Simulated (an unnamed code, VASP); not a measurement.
# One calculation of LiH, two programs

```
CELL_PARAMETERS angstrom
1.98957 -1.98957 0.00000
1.98957 0.00000 -1.98957
11.42239 11.42239 11.42239
ATOMIC_POSITIONS crystal
Li 0.00000 0.00000 0.26127
Li 0.33333 0.33333 0.14515
Li 0.66667 0.66667 0.37739
Li 0.00000 0.00000 0.60964
Li 0.33333 0.33333 0.49352
Li 0.66667 0.66667 0.02903
H 0.66667 0.66667 0.20321
H 0.00000 0.00000 0.08709
H 0.33333 0.33333 0.31933
H 0.66667 0.66667 0.55158
H 0.00000 0.00000 0.43545
H 0.33333 0.33333 0.66770
```

Alike in both runs: task single point; functional PBEsol; k mesh 9 × 9 × 2; occupations gaussian, width 0.05 eV; no spin polarisation.

```csv
,VASP,unnamed code
version,VASP 6.6.1,unnamed code
potentials or method,"VASP PAW PBE potentials, release 64 (Li_sv, H)","scalar-relativistic, plane waves, PAW"
plane-wave cutoff (eV),520,420
valence electrons in the cell,24,24
```

|  | VASP | unnamed code | unnamed code less VASP |
| --- | --- | --- | --- |
| gap on the k mesh at the Fermi level (eV) | none | none | - |
| rms of the force components (eV/Å) | 0.173 | 0.173 | -0.0001 |

VASP's potentials were made for PBE, not for PBEsol. Atom by atom the forces differ by 0.001 eV/Å (rms over components). A gap of «none» marks a metal or a gap that the smearing closes.

Noted on VASP's run: the cutoff is under 1.25 times that of the potentials, so the pressure is a little rough.

Cost of the runs:

- unnamed code: 5.5 s of wall time on 2 threads of an Intel Xeon at 2.6 GHz (Ice Lake), started by `dft run input.yaml --threads 2 --pin off --max-ram 5120MiB --backend cpu --events-out ev --progress --plain --runs-dir out`.

Each run was timed once on a shared host, so it is rough. A time includes anything else that the run computed. The unnamed code was a development build. These times show the scale of the cost.
